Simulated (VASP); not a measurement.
# SiO2 (P-3m1) in VASP: further runs

The runs below take SiO2 through single point, relaxation of cell and atoms, with PBE+D3(BJ).

All numbers are computed with VASP 6.6.1; they aren't measurements. Logs are shortened: lines on timing, memory, paths and dates and some standing lists are left out, and cuts for length are marked.

**1. The cell of the first run**

The structure is trigonal, space group P-3m1 (No. 164). The conventional cell has a = 2.686 Å, b = 2.686 Å, c = 9.484 Å, α = 90.00°, β = 90.00°, γ = 120.00°. Si (site symmetry 3m) has 6 O at 1.80 Å within 2.4 Å. O (site symmetry 3m) has 3 Si at 1.80 Å and 3 O at 2.40 Å within 2.4 Å. O (site symmetry 3m) has 3 Si at 1.80 Å and 3 O at 2.40 Å within 2.4 Å.

**2. Single point, PBE+D3(BJ)**

Input file INCAR:

```
SYSTEM = SiO2
ALGO = Normal
EDIFF = 1E-7
ENCUT = 520
GGA = PE
ISIF = 2
ISMEAR = 0
IVDW = 12
LASPH = .TRUE.
LCHARG = .FALSE.
LREAL = .FALSE.
LWAVE = .FALSE.
NBANDS = 44
NELM = 60
PREC = Accurate
SIGMA = 0.1
```

Input file KPOINTS:

```
k-points
0
G
  6 4 2
  0 0 0
```

Input file POSCAR:

```
SiO2
1.0
    1.3432205915     -2.3265263102      0.0000000000
   -4.0296617744     -2.3265263102      0.0000000000
    0.0000000000      0.0000000000     -9.4836162454
Si O
4 8
Direct
    1.0000000000      0.6666666667      0.2419841621
    0.5000000000      0.1666666667      0.2419841621
    0.5000000000      0.8333333333      0.7580158379
    1.0000000000      0.3333333333      0.7580158379
    0.5000000000      0.8333333333      0.1454848004
    1.0000000000      0.3333333333      0.1454848004
    0.5000000000      0.5000000000      0.3385862086
    1.0000000000      0.0000000000      0.3385862086
    1.0000000000      0.6666666667      0.8545151996
    0.5000000000      0.1666666667      0.8545151996
    0.0000000000      1.0000000000      0.6614137914
    0.5000000000      0.5000000000      0.6614137914
```

Potentials or basis: VASP PAW PBE potentials, release 64 (Si, O).

The run is started by

```sh
$ cat potpaw_PBE.64/Si/POTCAR potpaw_PBE.64/O/POTCAR > POTCAR
$ mpirun -np 1 vasp_std > vasp.out
```

OUTCAR:

```text
SYSTEM = SiO2
   EDIFF = 1E-7
   ENCUT = 520
   GGA = PE
   ISIF = 2
   ISMEAR = 0
   IVDW = 12
   LASPH = .TRUE.
   LREAL = .FALSE.
   NELM = 60
   PREC = Accurate
 IVDW          = 12

 ion  position               nearest neighbor table
   1  0.000  0.667  0.242-   5 1.80   5 1.80   6 1.80   8 1.80   7 1.80   7 1.80   2 2.69   2 2.69
                             2 2.69   2 2.69
   2  0.500  0.167  0.242-   6 1.80   6 1.80   5 1.80   7 1.80   8 1.80   8 1.80   1 2.69   1 2.69
                             1 2.69   1 2.69
   3  0.500  0.833  0.758-   9 1.80   9 1.80  10 1.80  12 1.80  11 1.80  11 1.80   4 2.69   4 2.69
                             4 2.69   4 2.69
   4  0.000  0.333  0.758-  10 1.80  10 1.80   9 1.80  11 1.80  12 1.80  12 1.80   3 2.69   3 2.69
                             3 2.69   3 2.69
   5  0.500  0.833  0.145-   1 1.80   1 1.80   2 1.80
   6  0.000  0.333  0.145-   2 1.80   2 1.80   1 1.80
   7  0.500  0.500  0.339-   2 1.80   1 1.80   1 1.80
   8  0.000  0.000  0.339-   1 1.80   2 1.80   2 1.80
   9  0.000  0.667  0.855-   3 1.80   3 1.80   4 1.80
  10  0.500  0.167  0.855-   4 1.80   4 1.80   3 1.80
  11  0.000  0.000  0.661-   4 1.80   3 1.80   3 1.80
  12  0.500  0.500  0.661-   3 1.80   4 1.80   4 1.80

  LATTYP: Found a simple orthorhombic cell.
 ALAT       =     2.6864411830
 B/A-ratio  =     1.7320508076
 C/A-ratio  =     3.5301782543

  Lattice vectors:

 A1 = (   1.3432205915,  -2.3265263102,   0.0000000000)
 A2 = (  -4.0296617744,  -2.3265263102,   0.0000000000)
 A3 = (   0.0000000000,   0.0000000000,  -9.4836162454)

Analysis of symmetry for initial positions (statically):
=====================================================================
 Subroutine PRICEL returns following result:

  LATTYP: Found a hexagonal cell.
 ALAT       =     2.6864411830
 C/A-ratio  =     3.5301782543

  Lattice vectors:

 A1 = (  -1.3432205915,   2.3265263102,   0.0000000000)
 A2 = (   2.6864411829,   0.0000000000,   0.0000000000)
 A3 = (   0.0000000000,   0.0000000000,  -9.4836162454)

   2 primitive cells build up your supercell.

 Routine SETGRP: Setting up the symmetry group for a
 simple orthorhombic supercell.

 Subroutine GETGRP returns: Found  4 space group operations
 (whereof  4 operations were pure point group operations)
 out of a pool of  8 trial point group operations.

The static configuration has the point symmetry C_2h.

Analysis of symmetry for dynamics (positions and initial velocities):
[... 140 lines left out ...]
   NELECT =      64.0000    total number of electrons
   NUPDOWN=      -1.0000    fix difference up-down
   EMIN   =  10.00;   EMAX   =-10.00  energy-range for DOS
   EFERMI =   0.00;   METHOD = LEGACY
   ISMEAR =     0;   SIGMA  =   0.10  broadening in eV -4-tet -1-fermi 0-gaus
   EFERMI_NEDOS =   21; number of points for ismear=-14 and -15
   IALGO  =     38    algorithm
   IMIX   =      4    mixing-type and parameters
     AMIX     =   0.40;   BMIX     =  1.00
     AMIX_MAG =   1.60;   BMIX_MAG =  1.00
  volume/ion in A,a.u.               =       9.88        66.67
  Fermi-wavevector in a.u.,A,eV,Ry     =   1.333025  2.519053 24.176961  1.776956
  Thomas-Fermi vector in A             =   2.461915
   LORBIT       =      0    0 simple, 1 ext, 2 COOP (PROOUT), +10 PAW based schemes
   GGA     = PE    functional components
   LHFCALC =     F    Hartree Fock is set to
   AEXX    =    0.0000 exact exchange contribution
   IVDW    =    12    specifies the selected vdW correction
   LEPSILON=     F    determine dielectric tensor
   LRPA    =     F    only Hartree local field effects (RPA)
 non-spin polarized calculation
 Gauss-broadening in eV      SIGMA  =   0.10
  energy-cutoff  :      520.00
  volume of cell :      118.55
 maximum number of plane-waves:      3216
 NGX is ok and might be reduce to    20
   NGX =  9   NGY = 17   NGZ = 35

 number of electron      63.9999989 magnetization

 Free energy of the ion-electron system (eV)
  ---------------------------------------------------
  ext. energy  EPLUGINS =         0.00000000
  ---------------------------------------------------
  free energy    TOTEN  =       -90.92537562 eV

  energy without entropy =      -90.92537562  energy(sigma->0) =      -90.92537562

 E-fermi :   4.1805     XC(G=0): -10.5099

 val. band max:        3.7457892194   @ k =   0.1667   0.2500   0.0000
 cond. band min:       9.9119513474   @ k =   0.0000   0.0000   0.0000
 fundamental gap:      6.1661621280
 Fermi energy:         4.1805425961

 k-point     1 :       0.0000    0.0000    0.0000
  band No.  band energies     occupation
      1     -17.7276      2.00000
      2     -17.6756      2.00000
      3     -14.8723      2.00000
      4     -14.8672      2.00000
      5     -13.9818      2.00000
      6     -13.8491      2.00000
[... 1117 lines left out ...]
     43      16.8730      0.00000
     44      16.8730      0.00000

------------------------ aborting loop because EDIFF is reached ----------------------------------------

 Edisp (eV)   -2.17091

 E8    (eV) :    -0.7272

  FORCE on cell =-STRESS in cart. coord.  units (eV):
  Direction    XX          YY          ZZ          XY          YZ          ZX
  --------------------------------------------------------------------------------------
  -------------------------------------------------------------------------------------
  Total       0.59238     0.60010    -0.09674    -0.00668    -0.00050    -0.00087
  in kB       8.00617     8.11046    -1.30750    -0.09032    -0.00676    -0.01170
  external pressure =        4.94 kB  Pullay stress =        0.00 kB

 VOLUME and BASIS-vectors are now :
 -----------------------------------------------------------------------------
  energy-cutoff  :      520.00
  volume of cell :      118.55
      direct lattice vectors                 reciprocal lattice vectors
     1.343220591 -2.326526310  0.000000000     0.186119839 -0.322369017  0.000000000
    -4.029661774 -2.326526310  0.000000000    -0.186119839 -0.107456339  0.000000000
     0.000000000  0.000000000 -9.483616245     0.000000000  0.000000000 -0.105445009

 POSITION                                       TOTAL-FORCE (eV/Angst)
 -----------------------------------------------------------------------------------
     -2.68644     -1.55102     -2.29488        -0.000001     -0.000001      0.000196
     -0.00000     -1.55102     -2.29488        -0.000001     -0.000001      0.000196
     -2.68644     -3.10204     -7.18873         0.000001      0.000001     -0.000196
     -1.34322     -0.77551     -7.18873         0.000001      0.000001     -0.000196
     -2.68644     -3.10204     -1.37972        -0.000140     -0.000081      0.019619
     -1.34322     -0.77551     -1.37972        -0.000140     -0.000081      0.019619
     -1.34322     -2.32653     -3.21102         0.000156      0.000090     -0.013824
      0.00000      0.00000     -3.21102         0.000156      0.000090     -0.013824
     -2.68644     -1.55102     -8.10389         0.000140      0.000081     -0.019619
     -0.00000     -1.55102     -8.10389         0.000140      0.000081     -0.019619
      0.00000      0.00000     -6.27259        -0.000156     -0.000090      0.013824
     -1.34322     -2.32653     -6.27259        -0.000156     -0.000090      0.013824
 -----------------------------------------------------------------------------------
    total drift:                               -0.000000     -0.000000     -0.000000

  FREE ENERGIE OF THE ION-ELECTRON SYSTEM (eV)
  ---------------------------------------------------
  free  energy   TOTEN  =       -93.0962830122 eV

  energy  without entropy=      -93.0962830122  energy(sigma->0) =      -93.09628301
```

OSZICAR:

```text
N       E                     dE             d eps       ncg     rms          rms(c)
DAV:   1     0.354814985553E+03    0.35481E+03   -0.34920E+04  2120   0.139E+03
DAV:   2    -0.785829660395E+02   -0.43340E+03   -0.42044E+03  2628   0.315E+02
DAV:   3    -0.991477638494E+02   -0.20565E+02   -0.20453E+02  2688   0.705E+01
DAV:   4    -0.994021886345E+02   -0.25442E+00   -0.25401E+00  2632   0.870E+00
DAV:   5    -0.994063872245E+02   -0.41986E-02   -0.41965E-02  2584   0.108E+00    0.235E+01
DAV:   6    -0.908622318561E+02    0.85442E+01   -0.31767E+01  2476   0.267E+01    0.110E+01
DAV:   7    -0.909035149706E+02   -0.41283E-01   -0.12824E+00  2528   0.522E+00    0.409E+00
DAV:   8    -0.909121772595E+02   -0.86623E-02   -0.51853E-02  2580   0.148E+00    0.162E+00
DAV:   9    -0.909246206282E+02   -0.12443E-01   -0.24056E-02  2392   0.103E+00    0.351E-01
DAV:  10    -0.909253954370E+02   -0.77481E-03   -0.26681E-03  2584   0.268E-01    0.911E-02
DAV:  11    -0.909253660907E+02    0.29346E-04   -0.47364E-04  2468   0.116E-01    0.101E-02
DAV:  12    -0.909253747292E+02   -0.86386E-05   -0.42630E-05  2544   0.303E-02    0.120E-02
DAV:  13    -0.909253752788E+02   -0.54955E-06   -0.67318E-06  2420   0.132E-02    0.553E-03
DAV:  14    -0.909253756430E+02   -0.36418E-06   -0.55820E-07  2456   0.469E-03    0.143E-03
DAV:  15    -0.909253756162E+02    0.26785E-07   -0.30290E-07  2096   0.297E-03
   1 F= -.93096283E+02 E0= -.93096283E+02  d E =-.325155E-10
```

It took 69 s on 1 thread of AMD EPYC 9R45 (Zen 5), shared host; peak memory 0.23 GiB.

Results:

| Item | Value |
| --- | --- |
| Free energy | -93.0963 eV |
| Pressure | 0.5 GPa |
| Largest force | 0.020 eV/Å |
| Band gap on the k mesh | 6.17 eV |
| Dispersion energy per atom | -0.181 eV |

Forces on the atoms (eV/Å):
```
Si   0.000  0.000  0.000
Si   0.000  0.000  0.000
Si   0.000  0.000  0.000
Si   0.000  0.000  0.000
O    0.000  0.000  0.020
O    0.000  0.000  0.020
O    0.000  0.000 -0.014
O    0.000  0.000 -0.014
O    0.000  0.000 -0.020
O    0.000  0.000 -0.020
O    0.000  0.000  0.014
O    0.000  0.000  0.014
```

A k mesh can miss the band edges.

(Continued in part 2 of 2.)
